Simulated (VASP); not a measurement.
# SnO (P4/nmm) in VASP: single point with PBEsol

Aim: the single point of SnO with PBEsol.

All numbers are computed with VASP 6.6.1; they aren't measurements. Logs are shortened: lines on timing, memory, paths and dates and some standing lists are left out, and cuts for length are marked.

### Step 1. The cell of the first run

The structure is tetragonal, space group P4/nmm (No. 129). The conventional cell has a = 3.806 Å, b = 3.806 Å, c = 4.751 Å, α = 90.00°, β = 90.00°, γ = 90.00°. Within 2.9 Å of Sn (site symmetry 4mm) lie 4 O at 2.22 Å. Within 2.9 Å of O (site symmetry -4m2) lie 4 Sn at 2.22 Å and 4 O at 2.69 Å.

### Step 2. Single point, PBEsol

Input file INCAR:

```
SYSTEM = SnO
ALGO = Normal
EDIFF = 1E-6
ENCUT = 520
GGA = PS
ISIF = 2
ISMEAR = 0
LASPH = .True.
LCHARG = .False.
LREAL = .False.
LWAVE = .False.
NBANDS = 50
NELM = 100
PREC = Accurate
SIGMA = 0.1
```

Input file KPOINTS:

```
k-points
0
Gamma
  10 10 4
  0 0 0
```

Input file POSCAR:

```
SnO
1.0
    2.6910265884     -2.6910263635      0.0000000000
    2.6910265884      2.6910263635      0.0000000000
    0.0000000000      0.0000000000      9.5027697882
Sn O
4 4
Direct
    0.7500077539      0.2499922461      0.8712316862
    0.2499922461      0.7500077539      0.1287683138
    0.7499922461      0.2500077539      0.3712316862
    0.2500077539      0.7499922461      0.6287683138
    0.2499958231      0.2500041769      0.2500000000
    0.7500041769      0.7499958231      0.7500000000
    0.2500041769      0.2499958231      0.7500000000
    0.7499958231      0.7500041769      0.2500000000
```

Potentials or basis: VASP PAW PBE potentials, release 64 (Sn_d, O).

Run with:

```sh
> cat potpaw_PBE.64/Sn_d/POTCAR potpaw_PBE.64/O/POTCAR > POTCAR
> mpirun -np 1 vasp_std > vasp.out
```

OUTCAR:

```text
SYSTEM = SnO
   EDIFF = 1E-6
   ENCUT = 520
   GGA = PS
   ISIF = 2
   ISMEAR = 0
   LASPH = .True.
   LREAL = .False.
   NELM = 100
   PREC = Accurate

 ion  position               nearest neighbor table
   1  0.750  0.250  0.871-   6 2.22   7 2.22   6 2.22   7 2.22   4 3.54   4 3.54   4 3.54   4 3.54
                             2 3.64   2 3.64   2 3.64   2 3.64
   2  0.250  0.750  0.129-   5 2.22   8 2.22   8 2.22   5 2.22   3 3.54   3 3.54   3 3.54   3 3.54
                             1 3.64   1 3.64   1 3.64   1 3.64
   3  0.750  0.250  0.371-   5 2.22   8 2.22   5 2.22   8 2.22   2 3.54   2 3.54   2 3.54   2 3.54
                             4 3.64   4 3.64   4 3.64   4 3.64
   4  0.250  0.750  0.629-   6 2.22   7 2.22   7 2.22   6 2.22   1 3.54   1 3.54   1 3.54   1 3.54
                             3 3.64   3 3.64   3 3.64   3 3.64
   5  0.250  0.250  0.250-   2 2.22   3 2.22   2 2.22   3 2.22
   6  0.750  0.750  0.750-   1 2.22   4 2.22   4 2.22   1 2.22
   7  0.250  0.250  0.750-   1 2.22   4 2.22   1 2.22   4 2.22
   8  0.750  0.750  0.250-   2 2.22   3 2.22   3 2.22   2 2.22

  LATTYP: Found a simple tetragonal cell.
 ALAT       =     3.8056861390
 C/A-ratio  =     2.4969925110

  Lattice vectors:

 A1 = (   2.6910265884,  -2.6910263635,   0.0000000000)
 A2 = (   2.6910265884,   2.6910263635,   0.0000000000)
 A3 = (   0.0000000000,   0.0000000000,   9.5027697882)

Analysis of symmetry for initial positions (statically):
=====================================================================
 Subroutine PRICEL returns:
 Original cell was already a primitive cell.

 Routine SETGRP: Setting up the symmetry group for a
 simple tetragonal supercell.

 Subroutine GETGRP returns: Found  8 space group operations
 (whereof  4 operations were pure point group operations)
 out of a pool of 16 trial point group operations.

The static configuration has the point symmetry C_2h.
 The point group associated with its full space group is D_2h.

Analysis of symmetry for dynamics (positions and initial velocities):
=====================================================================
 Subroutine PRICEL returns:
 Original cell was already a primitive cell.

 Routine SETGRP: Setting up the symmetry group for a
 simple tetragonal supercell.

 Subroutine GETGRP returns: Found  8 space group operations
 (whereof  4 operations were pure point group operations)
 out of a pool of 16 trial point group operations.

The dynamic configuration has the point symmetry C_2h.
 The point group associated with its full space group is D_2h.

 Subroutine INISYM returns: Found  8 space group operations
[... 117 lines left out ...]
   POTIM  = 0.5000    time-step for ionic-motion
   TEBEG  =    0.0;   TEEND  =   0.0 temperature during run
   PSTRESS=    0.0 pullay stress
   NELECT =      80.0000    total number of electrons
   NUPDOWN=      -1.0000    fix difference up-down
   EMIN   =  10.00;   EMAX   =-10.00  energy-range for DOS
   EFERMI =   0.00;   METHOD = LEGACY
   ISMEAR =     0;   SIGMA  =   0.10  broadening in eV -4-tet -1-fermi 0-gaus
   EFERMI_NEDOS =   21; number of points for ismear=-14 and -15
   IALGO  =     38    algorithm
   IMIX   =      4    mixing-type and parameters
     AMIX     =   0.40;   BMIX     =  1.00
     AMIX_MAG =   1.60;   BMIX_MAG =  1.00
  volume/ion in A,a.u.               =      17.20       116.10
  Fermi-wavevector in a.u.,A,eV,Ry     =   1.366258  2.581854 25.397471  1.866661
  Thomas-Fermi vector in A             =   2.492415
   LORBIT       =      0    0 simple, 1 ext, 2 COOP (PROOUT), +10 PAW based schemes
   GGA     = PS    functional components
   LHFCALC =     F    Hartree Fock is set to
   AEXX    =    0.0000 exact exchange contribution
   IVDW    =     0    specifies the selected vdW correction
   LEPSILON=     F    determine dielectric tensor
   LRPA    =     F    only Hartree local field effects (RPA)
 non-spin polarized calculation
 Gauss-broadening in eV      SIGMA  =   0.10
  energy-cutoff  :      520.00
  volume of cell :      137.63
 maximum number of plane-waves:      3740
   NGX = 15   NGY = 15   NGZ = 35

 number of electron      79.9999983 magnetization

 Free energy of the ion-electron system (eV)
  ---------------------------------------------------
  ext. energy  EPLUGINS =         0.00000000
  ---------------------------------------------------
  free energy    TOTEN  =       -48.42962513 eV

  energy without entropy =      -48.42825776  energy(sigma->0) =      -48.42894144

 E-fermi :   7.2678     XC(G=0): -10.5937

 val. band max:        7.2163467446   @ k =   0.1000   0.0000   0.0000
 cond. band min:       7.3753535205   @ k =   0.5000   0.5000   0.2500
 fundamental gap:      0.1590067759
 Fermi energy:         7.2677515720

 k-point     1 :       0.0000    0.0000    0.0000
  band No.  band energies     occupation
      1     -14.7141      2.00000
      2     -14.6923      2.00000
      3     -14.2821      2.00000
      4     -14.2709      2.00000
      5     -14.2709      2.00000
      6     -14.2601      2.00000
[... 1261 lines left out ...]
     49      12.7640      0.00000
     50      13.9172      0.00000

 [... further k-points ...]

------------------------ aborting loop because EDIFF is reached ----------------------------------------

  FORCE on cell =-STRESS in cart. coord.  units (eV):
  Direction    XX          YY          ZZ          XY          YZ          ZX
  --------------------------------------------------------------------------------------
  -------------------------------------------------------------------------------------
  Total        0.1890700      0.1891075      0.2130202      0.0000000     -0.0000000      0.0000000
  in kB        2.2009848      2.2014220      2.4797921      0.0000000     -0.0000000      0.0000000
  external PRESSURE =       2.2940663 kB  Pullay stress =       0.0000000 kB

 VOLUME and BASIS-vectors are now :
 -----------------------------------------------------------------------------
  energy-cutoff  :      520.00
  volume of cell :      137.63
      direct lattice vectors                 reciprocal lattice vectors
     2.691026588 -2.691026363  0.000000000     0.185802698 -0.185802713  0.000000000
     2.691026588  2.691026363  0.000000000     0.185802698  0.185802713  0.000000000
     0.000000000  0.000000000  9.502769788     0.000000000  0.000000000  0.105232477

 POSITION                                       TOTAL-FORCE (eV/Angst)
 -----------------------------------------------------------------------------------
      2.69103     -1.34555      8.27911         0.000000      0.000093      0.087932
      2.69103      1.34555      1.22366         0.000000     -0.000093     -0.087932
      2.69103     -1.34547      3.52773         0.000000     -0.000093      0.087932
      2.69103      1.34547      5.97504         0.000000      0.000093     -0.087932
      1.34551      0.00002      2.37569         0.000000      0.000054      0.000000
      4.03654     -0.00002      7.12708         0.000000     -0.000054      0.000000
      1.34551     -0.00002      7.12708         0.000000     -0.000054      0.000000
      4.03654      0.00002      2.37569         0.000000      0.000054      0.000000
 -----------------------------------------------------------------------------------
    total drift:                                0.000000      0.000000     -0.000000

  FREE ENERGIE OF THE ION-ELECTRON SYSTEM (eV)
  ---------------------------------------------------
  free  energy   TOTEN  =       -48.4296251308 eV

  energy  without entropy=      -48.4282577565  energy(sigma->0) =      -48.42894144
```

stdout:

```text
POSCAR found type information on POSCAR SnO
 POSCAR found :  2 types and       8 ions
 scaLAPACK will be used
 -----------------------------------------------------------------------------
|                                                                             |
|                                                                             |
|     You enforced a specific xc type in the INCAR file but a different       |
|     I HOPE YOU KNOW WHAT YOU ARE DOING!                                     |
|                                                                             |
 -----------------------------------------------------------------------------

 LDA part: xc-table for (Slater+PW92), standard interpolation
 POSCAR, INCAR and KPOINTS ok, starting setup
 FFT: planning ... GRIDC
 FFT: planning ... GRID_SOFT
 FFT: planning ... GRID
 WAVECAR not read
 entering main loop
```

Wall time 6.2 min (1 thread of Intel Xeon Platinum 8488C (Sapphire Rapids), shared host); peak memory 0.54 GiB.

Results:

```yaml
Free_energy: -48.4296 eV
Pressure: 0.2 GPa
Largest_force: 0.088 eV/Å
Band_gap_on_the_k_mesh: zero (bands 40 and 41 overlap by 0.09 eV)
```

Forces in eV/Å, atoms in the order of the input:
```
Sn   0.000  0.000  0.088
Sn   0.000  0.000 -0.088
Sn   0.000  0.000  0.088
Sn   0.000  0.000 -0.088
O    0.000  0.000  0.000
O    0.000  0.000  0.000
O    0.000  0.000  0.000
O    0.000  0.000  0.000
```

Caveat: semilocal functionals underestimate gaps, and a narrow one can read as zero; the PAW data sets were made with another functional, which shifts forces and pressure a little; spin-orbit coupling is left out, which moves the levels of the heavy elements.

The gap in the log of VASP goes by the Fermi energy; the results here count the filled bands.